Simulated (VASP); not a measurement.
A run of VASP 6.6.1 is set up as follows.

File INCAR:

```
SYSTEM = PbCl3
PREC     = Accurate       ! precision mode
ENCUT    = 500            ! plane-wave cutoff, eV
EDIFF    = 1E-6           ! SCF threshold, eV
ISMEAR   = 0              ! smearing method
SIGMA    = 0.1            ! smearing width, eV
LREAL    = .False.        ! projectors in reciprocal space
LASPH    = .True.         ! aspherical terms in the spheres
NELM     = 120            ! most SCF steps
ALGO     = Normal         ! electronic algorithm
ISIF     = 2              ! what is computed and relaxed
LWAVE    = .False.        ! write WAVECAR
LCHARG   = .False.        ! write CHGCAR
GGA      = PE             ! functional
NBANDS   = 26             ! bands
GGA_COMPAT= .False.
```

The input KPOINTS:

```
Automatic mesh
0
Gamma
  4 4 4
  0 0 0
```

POSCAR

```
PbCl3
1.0
    0.0000000000      4.2748346200      4.2748346200
    4.2748346200      0.0000000000      4.2748346200
    4.2748346200      4.2748346200      0.0000000000
Pb Cl
1 3
Direct
    0.0000000000      0.0000000000      0.0000000000
    0.2500000000      0.2500000000      0.2500000000
    0.7500000000      0.7500000000      0.7500000000
    0.5000000000      0.5000000000      0.5000000000
```

Potentials or basis: VASP PAW PBE potentials, release 64 (Pb_d, Cl).

The run is started by

```sh
$ cat potpaw_PBE.64/Pb_d/POTCAR potpaw_PBE.64/Cl/POTCAR > POTCAR
$ mpirun -np 1 vasp_std > vasp.out
```

Task: Predict the band gap on the k mesh.

Result: Zero (an odd number of electrons rules out a gap without spin polarisation).

Task: Estimate the pressure.

Result: -5.6 GPa.

Caveat: the cell stands under tension; spin-orbit coupling is left out, which moves the levels of the heavy elements; an odd number of electrons without spin polarisation forces a metal; a magnetic or distorted state may lie lower.

The PBE single point behind this (4 atoms in its input) took 74 s of wall time on one MPI rank of Intel Xeon 8259CL. The host was shared with other jobs, which can slow a run.
